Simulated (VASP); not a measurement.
Set up this calculation in VASP 6.6.1, as the native input.

```yaml
Task: relaxation of the atoms
Functional: PBE
Potentials_or_basis: VASP PAW PBE potentials, release 64 (Al)
Cutoff: 520 eV
k_mesh: 14 × 14 × 1
Occupations: fermi-dirac, width 0.08 eV
Spin: no spin polarisation
Dipole_correction: yes
Further_INCAR_settings: ALGO = Normal; EDIFF = 1e-06; IBRION = 2; EDIFFG = -0.01; NSW = 32
```

The structure of Al lies in POSCAR:

```
Al
1.0
    2.8574853682      0.0000000000      0.0000000000
    0.0000000000      2.8574853682      0.0000000000
    0.0000000000      0.0000000000     22.0616000000
Al
4
Direct
    0.2500000000      0.2500000000      0.3585740837
    0.7500000000      0.7500000000      0.4524951929
    0.2500000000      0.2500000000      0.5475048064
    0.7500000000      0.7500000000      0.6414259164
```

These files were run (other wordings do the same):

INCAR

```
SYSTEM = Al
  ALGO = Normal
  DIPOL = 0.5 0.5 0.500
  EDIFF = 1E-6
  EDIFFG = -0.01
  ENCUT = 520
  GGA = PE
  IBRION = 2
  IDIPOL = 3
  ISIF = 2
  ISMEAR = -1
  LASPH = .TRUE.
  LCHARG = .FALSE.
  LDIPOL = .TRUE.
  LREAL = .FALSE.
  LWAVE = .FALSE.
  NELM = 80
  NSW = 32
  PREC = Accurate
  SIGMA = 0.08
```

KPOINTS

```
k-points
0
G
  14 14 1
  0 0 0
```

Potentials or basis: VASP PAW PBE potentials, release 64 (Al).

Launch:

```console
$ cat potpaw_PBE.64/Al/POTCAR > POTCAR
$ mpirun -np 1 vasp_std > vasp.out
```

Results of the run:

```yaml
Largest_force_after_relaxing: 0.004 eV/Å
Band_gap_on_the_k_mesh: zero (bands 6 and 7 overlap by 2.98 eV)
```

Caveat: the relaxation stopped at its first step, so nothing moved.

It took 41 s on 1 thread of Intel(R) Xeon(R) 6975P-C (Granite Rapids), with other jobs on the host, peak memory 0.3 GiB.
